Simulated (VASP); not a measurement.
Set up this calculation in VASP 6.6.1, as the native input.

| Property | Result |
| --- | --- |
| Task | single point |
| Functional | PBE |
| Potentials or basis | VASP PAW PBE potentials, release 64 (Ga_d) |
| Cutoff | 520 eV |
| k mesh | 16 × 12 × 10 |
| Occupations | gaussian, width 0.1 eV |
| Spin | no spin polarisation |
| Dipole correction | no |
| Further INCAR settings | ALGO = Fast; EDIFF = 1e-07; NBANDS = 20 |

The structure of Ga lies in POSCAR:

```
Ga
1.0
    2.8644420326      0.0000000000     -0.0168094536
    0.0000000000      3.3256479800      0.0000000000
   -1.4091648781      0.0000000000      4.1016293015
Ga
2
Direct
    0.9083354491      0.2500000000      0.2154564335
    0.0916645509      0.7500000000      0.7845435665
```

This cell differs from its parent crystal: strained and its atoms moved.

These files were run (other wordings do the same):

INCAR

```
SYSTEM = Ga
PREC = Accurate
ENCUT = 520
EDIFF = 1E-7
ISMEAR = 0
SIGMA = 0.1
LREAL = .FALSE.
LASPH = .TRUE.
NELM = 60
ALGO = Fast
ISIF = 2
LWAVE = .FALSE.
LCHARG = .FALSE.
GGA = PE
NBANDS = 20
```

KPOINTS

```
Automatic mesh
0
G
  16 12 10
  0 0 0
```

Potentials or basis: VASP PAW PBE potentials, release 64 (Ga_d).

Launch:

```bash
$ cat potpaw_PBE.64/Ga_d/POTCAR > POTCAR
$ mpirun -np 1 vasp_std > vasp.out
```

Results of the run:

```yaml
Pressure: 0.3 GPa
Largest_force: 0.642 eV/Å
Band_gap_on_the_k_mesh: zero (bands 13 and 14 overlap by 7.54 eV)
```

Caveat: the cell differs from its parent crystal (strained and its atoms moved).

Wall time 3.4 min on 1 thread of Intel(R) Xeon(R) Platinum 8488C (Sapphire Rapids), with other jobs on the host, peak memory 0.43 GiB.
